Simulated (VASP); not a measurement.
Set up this calculation in VASP 6.6.1, as the native input.

```
Task                   : single point
Functional             : PBE
Potentials or basis    : VASP PAW PBE potentials, release 64 (Cd, Te, O)
Cutoff                 : 600 eV
k mesh                 : 3 × 3 × 3
Occupations            : gaussian, width 0.15 eV
Spin                   : no spin polarisation
Dipole correction      : no
Further INCAR settings : ALGO = Normal; EDIFF = 1e-06; NBANDS = 46
```

The structure of Cd4TeO3 lies in POSCAR:

```
Cd4TeO3
1.0
   -2.7646904659      2.7646904659      5.3059954183
    2.7646904659     -2.7646904659      5.3059954183
    2.7646904659      2.7646904659     -5.3059954183
Cd Te O
4 1 3
Direct
    0.1476550450      0.1476550450      0.5866270720
    0.5610279730      0.5610279730      0.4133729280
    0.4389720270      0.8523449550      0.0000000000
    0.8523449550      0.4389720270      0.0000000000
    0.0000000000      0.0000000000      0.0000000000
    0.5000000000      0.5000000000      0.0000000000
    0.7500000000      0.2500000000      0.5000000000
    0.2500000000      0.7500000000      0.5000000000
```

These files were run (other wordings do the same):

INCAR

```
SYSTEM = Cd4TeO3
ALGO = Normal
EDIFF = 1E-6
ENCUT = 600
GGA = PE
GGA_COMPAT = .FALSE.
ISIF = 2
ISMEAR = 0
LASPH = .TRUE.
LCHARG = .FALSE.
LREAL = .FALSE.
LWAVE = .FALSE.
NBANDS = 46
NELM = 120
PREC = Accurate
SIGMA = 0.15
```

KPOINTS

```
k-points
0
G
  3 3 3
  0 0 0
```

Potentials or basis: VASP PAW PBE potentials, release 64 (Cd, Te, O).

Command:

```bash
$ cat potpaw_PBE.64/Cd/POTCAR potpaw_PBE.64/Te/POTCAR potpaw_PBE.64/O/POTCAR > POTCAR
$ mpirun -np 1 vasp_std > vasp.out
```

It gave:

- Pressure: 0.8 GPa
- Largest force: 0.024 eV/Å
- Band gap on the k mesh: zero (filled and empty bands touch)

Caveat: the k points lie up to 0.43 Å⁻¹ apart; semilocal functionals underestimate gaps, and a narrow one can read as zero; spin-orbit coupling is left out, which moves the levels of the heavy elements.

Wall time 2 min on 1 thread of Intel Xeon 8481C (shared host), peak memory 0.38 GiB.
